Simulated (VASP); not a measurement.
# CsI (Fm-3m) in VASP: single point with PBEsol

Aim: the single point of CsI with PBEsol.

Program: VASP 6.6.1. These are calculated values, not measurements. Logs are shortened: lines on timing, memory, paths and dates and some standing lists are left out, and cuts for length are marked.

## Step 1: The cell of the first run

It takes space group Fm-3m (No. 225, cubic). The conventional cell has a = 7.810 Å, b = 7.810 Å, c = 7.810 Å, α = 90.00°, β = 90.00°, γ = 90.00°. Cs (site symmetry m-3m) has 6 I at 3.91 Å within 5.1 Å. Within 5.1 Å of I (site symmetry m-3m) lie 6 Cs at 3.91 Å.

## Step 2: Single point, PBEsol

INCAR

```
ALGO = Normal ; EDIFF = 1E-7
ENCUT = 520 ; GGA = PS
ISIF = 2 ; ISMEAR = 0
ISYM = 0 ; LASPH = True
LCHARG = False ; LREAL = Auto
LWAVE = False ; NBANDS = 78
NELM = 100 ; PREC = Accurate
SIGMA = 0.1
```

KPOINTS

```
k-points
0
Gamma
  1 1 1
```

POSCAR

```
CsI
1.0
   -7.8101625040     -7.8101625040      0.0000000000
    0.0000000000     -7.8101625040      7.8101625040
   -7.8101625040      0.0000000000      7.8101625040
Cs I
8 8
Direct
    0.5000000000      0.0000000000      0.0000000000
    0.0000000000      0.0000000000      0.0000000000
    0.5000000000      0.5000000000      0.0000000000
    0.0000000000      0.5000000000      0.0000000000
    0.5000000000      0.0000000000      0.5000000000
    0.0000000000      0.0000000000      0.5000000000
    0.5000000000      0.5000000000      0.5000000000
    0.0000000000      0.5000000000      0.5000000000
    0.7500000000      0.2500000000      0.2500000000
    0.2500000000      0.2500000000      0.2500000000
    0.7500000000      0.7500000000      0.2500000000
    0.2500000000      0.7500000000      0.2500000000
    0.7500000000      0.2500000000      0.7500000000
    0.2500000000      0.2500000000      0.7500000000
    0.7500000000      0.7500000000      0.7500000000
    0.2500000000      0.7500000000      0.7500000000
```

Potentials or basis: VASP PAW PBE potentials, release 64 (Cs_sv, I).

Launch:

```console
cat potpaw_PBE.64/Cs_sv/POTCAR potpaw_PBE.64/I/POTCAR > POTCAR
mpirun -np 1 vasp_gam > vasp.out
```

OUTCAR:

```text
EDIFF = 1E-7
   ENCUT = 520
   GGA = PS
   ISIF = 2
   ISMEAR = 0
   ISYM = 0
   LASPH = True
   LREAL = Auto
   NELM = 100
   PREC = Accurate

 ion  position               nearest neighbor table
   1  0.500  0.000  0.000-
   2  0.000  0.000  0.000-
   3  0.500  0.500  0.000-
   4  0.000  0.500  0.000-
   5  0.500  0.000  0.500-
   6  0.000  0.000  0.500-
[... 8 lines left out ...]
  15  0.750  0.750  0.750-
  16  0.250  0.750  0.750-

IMPORTANT INFORMATION: All symmetrisations will be switched off!
NOSYMM: (Re-)initialisation of all symmetry stuff for point group C_1.

----------------------------------------------------------------------------------------

                                     Primitive cell

  volume of cell :     952.8186

  direct lattice vectors                    reciprocal lattice vectors
    -7.810162504 -7.810162504  0.000000000    -0.064019154 -0.064019154 -0.064019154
     0.000000000 -7.810162504  7.810162504     0.064019154 -0.064019154  0.064019154
    -7.810162504  0.000000000  7.810162504    -0.064019154  0.064019154  0.064019154

  length of vectors
    11.045237737 11.045237737 11.045237737     0.110884428  0.110884428  0.110884428

  position of ions in fractional coordinates (direct lattice)
     0.500000000  0.000000000  0.000000000
     0.000000000  0.000000000  0.000000000
     0.500000000  0.500000000  0.000000000
     0.000000000  0.500000000  0.000000000
     0.500000000  0.000000000  0.500000000
     0.000000000  0.000000000  0.500000000
[... 8 lines left out ...]
     0.750000000  0.750000000  0.750000000
     0.250000000  0.750000000  0.750000000

  ion indices of the primitive-cell ions
   primitive index   ion index
                 1           1
                 2           2
                 3           3
                 4           4
                 5           5
                 6           6
[... 8 lines left out ...]
                15          15
                16          16

----------------------------------------------------------------------------------------

 KPOINTS: k-points

Automatic generation of k-mesh.
 Grid dimensions read from file:
 generate k-points for:    1    1    1

 Generating k-lattice:

  Cartesian coordinates                     Fractional coordinates (reciprocal lattice)
    -0.064019154 -0.064019154 -0.064019154     1.000000000  0.000000000  0.000000000
     0.064019154 -0.064019154  0.064019154     0.000000000  1.000000000  0.000000000
    -0.064019154  0.064019154  0.064019154     0.000000000  0.000000000  1.000000000

  Length of vectors
     0.110884428  0.110884428  0.110884428

  Shift w.r.t. Gamma in fractional coordinates (k-lattice)
     0.000000000  0.000000000  0.000000000

 Subroutine IBZKPT returns following result:
 ===========================================

 Found      1 irreducible k-points:

 Following reciprocal coordinates:
            Coordinates               Weight
  0.000000  0.000000  0.000000      1.000000
   k-points           NKPTS =      1   k-points in BZ     NKDIM =      1   number of bands    NBANDS=     78
   number of dos      NEDOS =    301   number of ions     NIONS =     16
   total plane-waves  NPLWV = 592704
   dimension x,y,z NGX =    84 NGY =   84 NGZ =   84
   dimension x,y,z NGXF=   168 NGYF=  168 NGZF=  168
   ions per type =               8   8
   NGX,Y,Z   is equivalent  to a cutoff of  12.64, 12.64, 12.64 a.u.
   NGXF,Y,Z  is equivalent  to a cutoff of  25.29, 25.29, 25.29 a.u.
 SYSTEM =  unknown system
   PREC   = accura    normal or accurate (medium, high low for compatibility)
   ISTART =      0    job   : 0-new  1-cont  2-samecut
   ICHARG =      2    charge: 1-file 2-atom 10-const
   ISPIN  =      1    spin polarized calculation?
   LNONCOLLINEAR =      F non collinear calculations
   LSORBIT =      F    spin-orbit coupling
   LASPH  =      T    aspherical Exc in radial PAW
   ENCUT  =  520.0 eV  38.22 Ry    6.18 a.u.  20.54 20.54 20.54*2*pi/ulx,y,z
   NELM   =    100;   NELMIN=  2; NELMDL= -5     # of ELM steps
   EDIFF  = 0.1E-06   stopping-criterion for ELM
   LREAL  =      T    real-space projection
   EDIFFG = 0.1E-05   stopping-criterion for IOM
   NSW    =      0    number of steps for IOM
   IBRION =     -1    ionic relax: 0-MD 1-quasi-New 2-CG
   NFREE  =      0    steps in history (QN), initial steepest desc. (CG)
   ISIF   =      2    stress and relaxation
   ISYM   =      0    0-nonsym 1-usesym 2-fastsym
   POTIM  = 0.5000    time-step for ionic-motion
   TEBEG  =    0.0;   TEEND  =   0.0 temperature during run
   PSTRESS=    0.0 pullay stress
   NELECT =     128.0000    total number of electrons
   NUPDOWN=      -1.0000    fix difference up-down
   EMIN   =  10.00;   EMAX   =-10.00  energy-range for DOS
   EFERMI =   0.00;   METHOD = LEGACY
   ISMEAR =     0;   SIGMA  =   0.10  broadening in eV -4-tet -1-fermi 0-gaus
   EFERMI_NEDOS =   21; number of points for ismear=-14 and -15
   IALGO  =     38    algorithm
   IMIX   =      4    mixing-type and parameters
     AMIX     =   0.40;   BMIX     =  1.00
     AMIX_MAG =   1.60;   BMIX_MAG =  1.00
  volume/ion in A,a.u.               =      59.55       401.87
  Fermi-wavevector in a.u.,A,eV,Ry     =   0.838445  1.584432  9.564767  0.702991
  Thomas-Fermi vector in A             =   1.952501
   LORBIT       =      0    0 simple, 1 ext, 2 COOP (PROOUT), +10 PAW based schemes
   GGA     = PS    functional components
   LHFCALC =     F    Hartree Fock is set to
   AEXX    =    0.0000 exact exchange contribution
   IVDW    =     0    specifies the selected vdW correction
   LEPSILON=     F    determine dielectric tensor
   LRPA    =     F    only Hartree local field effects (RPA)
 non-spin polarized calculation
 Gauss-broadening in eV      SIGMA  =   0.10
  energy-cutoff  :      520.00
  volume of cell :      952.82
 maximum number of plane-waves:     12875
 NGX is ok and might be reduce to    84
   NGX = 41   NGY = 41   NGZ = 41

 number of electron     127.9999980 magnetization

 Free energy of the ion-electron system (eV)
  ---------------------------------------------------
  ext. energy  EPLUGINS =         0.00000000
  ---------------------------------------------------
  free energy    TOTEN  =       -45.62894735 eV

  energy without entropy =      -45.62894735  energy(sigma->0) =      -45.62894735

 E-fermi :  -0.2844     XC(G=0):  -6.8526

 val. band max:       -0.8065312721   @ k =   0.0000   0.0000   0.0000
 cond. band min:       2.9543144302   @ k =   0.0000   0.0000   0.0000
 fundamental gap:      3.7608457023
 Fermi energy:        -0.2844496597

 k-point     1 :       0.0000    0.0000    0.0000
  band No.  band energies     occupation
      1     -20.8103      2.00000
      2     -20.8029      2.00000
      3     -20.8029      2.00000
      4     -20.8029      2.00000
      5     -20.8029      2.00000
      6     -20.8009      2.00000
[... 68 lines left out ...]
     75       4.9399      0.00000
     76       4.9399      0.00000
 [bands above 76 left out]

------------------------ aborting loop because EDIFF is reached ----------------------------------------

  FORCE on cell =-STRESS in cart. coord.  units (eV):
  Direction    XX          YY          ZZ          XY          YZ          ZX
  --------------------------------------------------------------------------------------
  -------------------------------------------------------------------------------------
  Total       -2.0268651     -2.0268479     -2.0268274     -0.0000174     -0.0000156     -0.0000074
  in kB       -3.4082012     -3.4081722     -3.4081378     -0.0000292     -0.0000263     -0.0000124
  external PRESSURE =      -3.4081704 kB  Pullay stress =       0.0000000 kB

 VOLUME and BASIS-vectors are now :
 -----------------------------------------------------------------------------
  energy-cutoff  :      520.00
  volume of cell :      952.82
      direct lattice vectors                 reciprocal lattice vectors
    -7.810162504 -7.810162504  0.000000000    -0.064019154 -0.064019154 -0.064019154
     0.000000000 -7.810162504  7.810162504     0.064019154 -0.064019154  0.064019154
    -7.810162504  0.000000000  7.810162504    -0.064019154  0.064019154  0.064019154

 POSITION                                       TOTAL-FORCE (eV/Angst)
 -----------------------------------------------------------------------------------
     -3.90508     -3.90508      0.00000         0.000070     -0.000058      0.000037
      0.00000      0.00000      0.00000        -0.000011     -0.000026     -0.000004
     -3.90508     -7.81016      3.90508         0.000010     -0.000035     -0.000065
      0.00000     -3.90508      3.90508        -0.000005     -0.000101      0.000002
     -7.81016     -3.90508      3.90508        -0.000032     -0.000021     -0.000015
     -3.90508      0.00000      3.90508         0.000041     -0.000046     -0.000042
[... 8 lines left out ...]
    -11.71524    -11.71524     11.71524        -0.000009      0.000040      0.000000
     -7.81016     -7.81016     11.71524        -0.000013      0.000045      0.000001
 -----------------------------------------------------------------------------------
    total drift:                                0.000164     -0.000678     -0.000046

  FREE ENERGIE OF THE ION-ELECTRON SYSTEM (eV)
  ---------------------------------------------------
  free  energy   TOTEN  =       -45.6289473517 eV

  energy  without entropy=      -45.6289473517  energy(sigma->0) =      -45.62894735
```

Run time: 3.2 min. Hardware: 1 thread of Intel Xeon Platinum 8175M at 2.50GHz (Skylake/Cascade Lake), shared host; peak memory 0.98 GiB.

What came out:

```yaml
Free_energy: -45.6289 eV
Pressure: -0.3 GPa
Band_gap_on_the_k_mesh: 3.76 eV
```

Levels at points of the mesh, in eV from the valence-band top:
```csv
k point,band 60,band 61,band 62,band 63,band 64,band 65,band 66,band 67,band 68,band 69
"(0.00, 0.00, 0.00)",-0.10,-0.10,0.00,0.00,0.00,3.76,4.39,4.39,4.39,5.58
```

Caveat: the k points lie up to 0.70 Å⁻¹ apart; the PAW data sets were made with another functional, which shifts forces and pressure a little; spin-orbit coupling is left out, which moves the levels of the heavy elements.
